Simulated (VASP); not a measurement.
Input of a VASP 6.6.1 run:

The input INCAR:

```
SYSTEM = CoSn
ALGO = Fast ; EDIFF = 1E-7
ENCUT = 520 ; GGA = PE
ISIF = 2 ; ISMEAR = 0
LASPH = .True. ; LCHARG = .False.
LREAL = .False. ; LWAVE = .False.
NBANDS = 44 ; NELM = 80
PREC = Accurate ; SIGMA = 0.1
```

KPOINTS

```
k-points
0
Gamma
  12 12 10
  0 0 0
```

POSCAR

```
CoSn
1.0
    5.2951993327      0.0000000000      0.0000000000
   -2.6475996664      4.5857771403      0.0000000000
    0.0000000000      0.0000000000      4.2327295599
Co Sn
3 3
Direct
    0.0000000000      0.5000000000      0.0000000000
    0.5000000000      0.5000000000      0.0000000000
    0.5000000000      0.0000000000      0.0000000000
    0.6666666667      0.3333333333      0.5000000000
    0.3333333333      0.6666666667      0.5000000000
    0.0000000000      0.0000000000      0.0000000000
```

Potentials or basis: VASP PAW PBE potentials, release 64 (Co, Sn_d).

Command:

```console
$ cat potpaw_PBE.64/Co/POTCAR potpaw_PBE.64/Sn_d/POTCAR > POTCAR
$ mpirun -np 1 vasp_std > vasp.out
```

Problem. What does it give for the pressure?

Solution. -0.1 GPa.

Problem. Predict the band gap on the k mesh.

Solution. Zero (an odd number of electrons rules out a gap without spin polarisation).

Stress tensor (GPa, compression positive):
```
-0.03  0.00  0.00
 0.00 -0.03  0.00
 0.00  0.00 -0.14
```

Caveat: spin-orbit coupling is left out, which moves the levels of the heavy elements; the run has no spin polarisation. Spin polarisation is off, so any magnetic state and its effect on volume and gap are missing.

Time and hardware: the PBE single point behind this (6 atoms in its input) took 4.4 min of wall time on one MPI rank of Intel Xeon 6975P-C (Granite Rapids). The host was shared with other jobs, which can slow a run.
